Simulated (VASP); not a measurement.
Here is a VASP 6.6.1 calculation.

File INCAR:

```
PREC     = Accurate       # precision mode
ENCUT    = 600            # plane-wave cutoff, eV
EDIFF    = 1E-6           # SCF threshold, eV
ISMEAR   = 0              # smearing method
SIGMA    = 0.1            # smearing width, eV
LREAL    = False          # projectors in reciprocal space
LASPH    = True           # aspherical terms in the spheres
NELM     = 120            # most SCF steps
ALGO     = Normal         # electronic algorithm
ISIF     = 2              # what is computed and relaxed
LWAVE    = False          # write WAVECAR
LCHARG   = False          # write CHGCAR
GGA      = PS             # functional
NBANDS   = 33             # bands
GGA_COMPAT= False
```

File KPOINTS:

```
Automatic mesh
0
Gamma
  3 3 4
```

POSCAR

```
TaN
1.0
    5.1781636116      0.0000000000      0.0000000000
   -2.5890818058      4.4844212326      0.0000000000
    0.0000000000      0.0000000000      2.8955690773
Ta N
3 3
Direct
    0.0000000000      0.0000000000      0.0000000000
    0.3333333333      0.6666666667      0.5000000000
    0.6666666667      0.3333333333      0.5000000000
    0.3934289492      0.0000000000      0.0000000000
    0.6065710508      0.6065710508      0.0000000000
    0.0000000000      0.3934289492      0.0000000000
```

Potentials or basis: VASP PAW PBE potentials, release 64 (Ta_pv, N).

Run with:

```console
$ cat potpaw_PBE.64/Ta_pv/POTCAR potpaw_PBE.64/N/POTCAR > POTCAR
$ mpirun -np 1 vasp_std > vasp.out
```

(1) Estimate the largest force.

(2) Estimate the pressure.

Results:

(1) 0.059 eV/Å.

(2) 1.3 GPa.

Caveat: the k points lie up to 0.54 Å⁻¹ apart, too coarse for converged energies and pressures of a metal; the PAW data sets were made with another functional, which shifts forces and pressure a little.

The PBEsol single point behind this (6 atoms in its input) took 41 s of wall time on one MPI rank of Intel Xeon 8481C. The host was shared with other jobs.
